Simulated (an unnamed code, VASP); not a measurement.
# Two plane-wave programs on Ti3Si2

INCAR

```
PREC = Accurate
ENCUT = 520
EDIFF = 1E-6
ISMEAR = 0
SIGMA = 0.1
LREAL = False
LASPH = True
NELM = 60
ALGO = Normal
ISIF = 2
LWAVE = False
LCHARG = False
GGA = PE
NBANDS = 30
```

The input KPOINTS:

```
regular mesh
0
Gamma
  6 6 4
```

File POSCAR:

```
Ti3Si2
1.0
    4.0168180400      0.0000000000      0.0000000000
   -2.0084090200      3.4786664700      0.0000000000
    0.0000000000      0.0000000000      4.9325070000
Ti Si
3 2
Direct
    0.0000000000      0.0000000000      0.7454000100
    0.0000000000      0.0000000000      0.2545999900
    0.6666666700      0.3333333300      0.0000000000
    0.6666666700      0.3333333300      0.5000000000
    0.3333333300      0.6666666700      0.0000000000
```

Input for the unnamed code:

```yaml
crystal:
  lattice:
    - [4.01681804, 0.0, 0.0]
    - [-2.00840902, 3.47866647, 0.0]
    - [0.0, 0.0, 4.932507]
  atoms:
    - { symbol: Ti, position: [0.0, 0.0, 0.74540001] }
    - { symbol: Ti, position: [0.0, 0.0, 0.25459999] }
    - { symbol: Ti, position: [0.66666667, 0.33333333, 0.0] }
    - { symbol: Si, position: [0.66666667, 0.33333333, 0.5] }
    - { symbol: Si, position: [0.33333333, 0.66666667, 0.0] }
basis:
  ecutwfc: 420
kpoints:
  mp_grid: { grid: [6, 6, 4] }
hamiltonian:
  xc: pbe
scf:
  occupations: { method: gaussian, width: 0.1 }
  lower_state_search: "off"
output:
  forces: true
  stress: true
  eigenvalues: true
```

Change from the starting cell: species swapped into the Fe3Ge2 type (P-6m2, No. 187).

Alike in both runs: task single point; functional PBE; k mesh 6 × 6 × 4; occupations gaussian, width 0.1 eV; no spin polarisation.

```csv
,VASP,unnamed code
version,VASP 6.6.1,unnamed code
potentials or method,"VASP PAW PBE potentials, release 64 (Ti_sv, Si)","scalar-relativistic, plane waves, PAW"
plane-wave cutoff (eV),520,420
valence electrons in the cell,44,44
```

VASP gave:

```
gap on the k mesh at the Fermi level (eV) : none
rms of the force components (eV/Å)        : 0.133
```

Task: Which values does the unnamed code return?

Result: gap on the k mesh at the Fermi level (eV): none; rms of the force components (eV/Å): 0.129.

Atom by atom the forces differ by 0.004 eV/Å (rms over components). A gap of «none» marks a metal or a gap that the smearing closes.

How long it took:

|  | unnamed code | VASP |
| --- | --- | --- |
| wall time | 6.3 s | not given |
| run on | 1 thread | 1 core |
| processor | Intel Xeon at 2.5 GHz (Skylake/Cascade Lake) | Intel Xeon Platinum 8259CL (Skylake/Cascade Lake) |
| launch command | `dft run input.yaml --threads 1 --pin off --max-ram 2560MiB --backend cpu --events-out ev --progress --plain --runs-dir out` | `mpirun -np 1 vasp_std > vasp.out` |

Each run was timed once on a host shared with other jobs, which can slow it. A time includes anything else that the run computed. The unnamed code was a development build.
